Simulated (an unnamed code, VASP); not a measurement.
# Two plane-wave programs on B

INCAR

```
SYSTEM = B
PREC = Accurate
ENCUT = 600
EDIFF = 1E-6
ISMEAR = 0
SIGMA = 0.1
LREAL = .FALSE.
LASPH = .TRUE.
NELM = 100
ALGO = Normal
ISIF = 3
LWAVE = .FALSE.
LCHARG = .FALSE.
GGA = PE
IBRION = 2
NSW = 100
EDIFFG = -0.01
```

File KPOINTS:

```
regular mesh
0
G
  18 18 18
  0 0 0
```

POSCAR

```
B
1.0
    2.5071101807      1.4474807377      1.1970776311
   -2.5071101807      1.4474807377      1.1970776311
    0.0000000000     -2.8949614754      1.1970776311
B
3
Direct
    0.0000000000      0.2020787640      0.7979212360
    0.7979212360      0.0000000000      0.2020787640
    0.2020787640      0.7979212360      0.0000000000
```

Input for the unnamed code:

```yaml
crystal:
  lattice:
    - [2.5071101807, 1.4474807377, 1.1970776311]
    - [-2.5071101807, 1.4474807377, 1.1970776311]
    - [0.0, -2.8949614754, 1.1970776311]
  atoms:
    - { symbol: B, position: [0.0, 0.202078764, 0.797921236] }
    - { symbol: B, position: [0.797921236, 0.0, 0.202078764] }
    - { symbol: B, position: [0.202078764, 0.797921236, 0.0] }
basis:
  ecutwfc: 420
kpoints:
  mp_grid: { grid: [18, 18, 18] }
hamiltonian:
  xc: pbe
scf:
  occupations: { method: gaussian, width: 0.1 }
output:
  forces: true
  stress: true
  eigenvalues: true
  write_density: true
  write_potential: true
  elf: true
  volumetric_format: npy
relax:
  adjacent_minimum: "off"
  f_tol: 0.01
  max_steps: 80
  cell: { stress_tol: 0.05 }
```

Alike in both runs: task relaxation of cell and atoms; functional PBE; k mesh 18 × 18 × 18; occupations gaussian, width 0.1 eV; no spin polarisation.

|  | VASP | unnamed code |
| --- | --- | --- |
| version | VASP 6.6.1 | unnamed code |
| potentials or method | VASP PAW PBE potentials, release 64 (B) | scalar-relativistic, plane waves, PAW |
| plane-wave cutoff (eV) | 600 | 420 |
| valence electrons in the cell | 9 | 9 |

```tsv
	VASP	unnamed code	unnamed code less VASP
gap on the k mesh at the Fermi level, each at its own relaxed structure (eV)	none	none	-
relaxed volume (Å³/atom)	8.70	8.70	+0.007
relaxed length of the cell vector where the two differ most in proportion (Å)	3.127	3.128	+0.0008
```

A gap of «none» marks a metal or a gap that the smearing closes.

Cost of the runs:

|  | unnamed code | VASP |
| --- | --- | --- |
| wall time | 40 s | not given |
| run on | 1 thread | 1 core |
| processor | AMD EPYC 9R14 (Zen 4) | Intel Xeon Platinum 8488C (Sapphire Rapids) |
| launch command | `dft run input.yaml --threads 1 --pin off --max-ram 2560MiB --backend cpu --events-out ev --progress --plain --runs-dir out` | `mpirun -np 1 vasp_std > vasp.out` |

Each time is that of a single run on a host shared with other jobs, which can slow it. The unnamed code's time covers its whole relaxation, of 4 steps. The unnamed code was a development build. These times show the scale of the cost.
